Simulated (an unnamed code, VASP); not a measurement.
# InAs in VASP and in the unnamed code

File INCAR:

```
SYSTEM = InAs
  PREC = Accurate
  ENCUT = 520
  EDIFF = 1E-6
  ISMEAR = 0
  SIGMA = 0.15
  LREAL = .False.
  LASPH = .True.
  NELM = 60
  ALGO = Normal
  ISIF = 2
  LWAVE = .False.
  LCHARG = .True.
  GGA = PS
  LELF = .True.
  LVHAR = .True.
  NBANDS = 16
```

KPOINTS

```
Automatic mesh
0
Gamma
  18 18 18
  0 0 0
```

POSCAR

```
InAs
1.0
    0.0000000000      3.0893889560      3.1350449504
    3.0893889560      0.0000000000      3.1350449504
    3.0893889560      3.0893889560      0.0000000000
In As
1 1
Direct
    0.0000000000      0.0000000000      0.0000000000
    0.7500000000      0.7500000000      0.7500000000
```

Input for the unnamed code:

```yaml
crystal:
  lattice:
    - [0.0, 3.089388956, 3.1350449504]
    - [3.089388956, 0.0, 3.1350449504]
    - [3.089388956, 3.089388956, 0.0]
  atoms:
    - { symbol: In, position: [0.0, 0.0, 0.0] }
    - { symbol: As, position: [0.75, 0.75, 0.75] }
basis:
  ecutwfc: 420
kpoints:
  mp_grid: { grid: [18, 18, 18] }
hamiltonian:
  xc: pbesol
scf:
  occupations: { method: gaussian, width: 0.15 }
output:
  forces: true
  stress: true
  eigenvalues: true
```

Change from the starting cell: strain +0.015 along x and y, +0.030 along z, atoms carried along.

Alike in both runs: task single point; functional PBEsol; k mesh 18 × 18 × 18; occupations gaussian, width 0.15 eV; no spin polarisation.

|  | VASP | unnamed code |
| --- | --- | --- |
| version | VASP 6.6.1 | unnamed code |
| potentials or method | VASP PAW PBE potentials, release 64 (In_d, As) | scalar-relativistic, plane waves, PAW |
| plane-wave cutoff (eV) | 520 | 420 |
| valence electrons in the cell | 18 | 28 |

```csv
,VASP,unnamed code,unnamed code less VASP
gap on the k mesh at the Fermi level (eV),none,none,-
pressure (GPa),-2.8,-2.9,-0.06
"traceless stress, the component that is largest in VASP (GPa)",-0.35,-0.35,0.000
```

VASP's potentials were made for PBE, not for PBEsol. A gap of «none» marks a metal or a gap that the smearing closes. With one functional, cell and mesh, what is left measures potentials, basis and numerics. VASP's potentials hold 18 valence electrons a cell and the unnamed code's 28, so a difference there can come from the potentials and not from the codes.

Cost of the runs:

- unnamed code: 21 s of wall time on 2 threads of a virtual AMD Turin (Zen 5), started by `dft run input.yaml --threads 2 --pin off --max-ram 5120MiB --backend cpu --events-out ev --progress --plain --runs-dir out`.

Each run was timed once on a host shared with other jobs, which can slow it. A time includes anything else that the run computed. The unnamed code was a development build.
